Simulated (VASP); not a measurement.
Input of a VASP 6.6.1 run:

The input INCAR:

```
PREC = Accurate ; ENCUT = 520
EDIFF = 1E-6 ; ISMEAR = 0
SIGMA = 0.1 ; LREAL = F
LASPH = T ; NELM = 120
ALGO = Normal ; ISIF = 2
LWAVE = F ; LCHARG = F
LDIPOL = T ; IDIPOL = 3
DIPOL = 0.5 0.5 0.346 ; GGA = PE
NBANDS = 16 ; GGA_COMPAT = F
NELMDL = -8
```

The input KPOINTS:

```
regular mesh
0
Gamma
  9 7 1
```

Contents of POSCAR:

```
Al4C
1.0
    2.8567582919      0.0000000000      0.0000000000
    0.0000000000      4.0400663209      0.0000000000
    0.0000000000      0.0000000000     19.7432786534
Al C
4 1
Direct
    0.5000000000      0.5000000000      0.2026005949
    0.0000000000      0.0000000000      0.2749482111
    0.5000000000      0.5000000000      0.3495466412
    0.0000000000      0.0000000000      0.4175232897
    0.5000000000      0.0000000000      0.4843458749
```

Potentials or basis: VASP PAW PBE potentials, release 64 (Al, C).

The run is started by

```console
$ cat potpaw_PBE.64/Al/POTCAR potpaw_PBE.64/C/POTCAR > POTCAR
$ mpirun -np 1 vasp_std > vasp.out
```

**Question.** Estimate the largest force.

**Answer.** 0.226 eV/Å.

**Question.** Estimate the band gap on the k mesh.

**Answer.** Zero (bands 8 and 9 overlap by 1.22 eV).

Forces in eV/Å, atoms in the order of the input:
```
Al   0.000  0.000  0.226
Al   0.000  0.000 -0.212
Al   0.000  0.000  0.013
Al   0.000  0.000 -0.028
C    0.000  0.000  0.001
```

The PBE single point behind this (5 atoms in its input) took 4.3 min of wall time on one MPI rank of Intel Xeon 8259CL. The host was shared, so the time is rough.
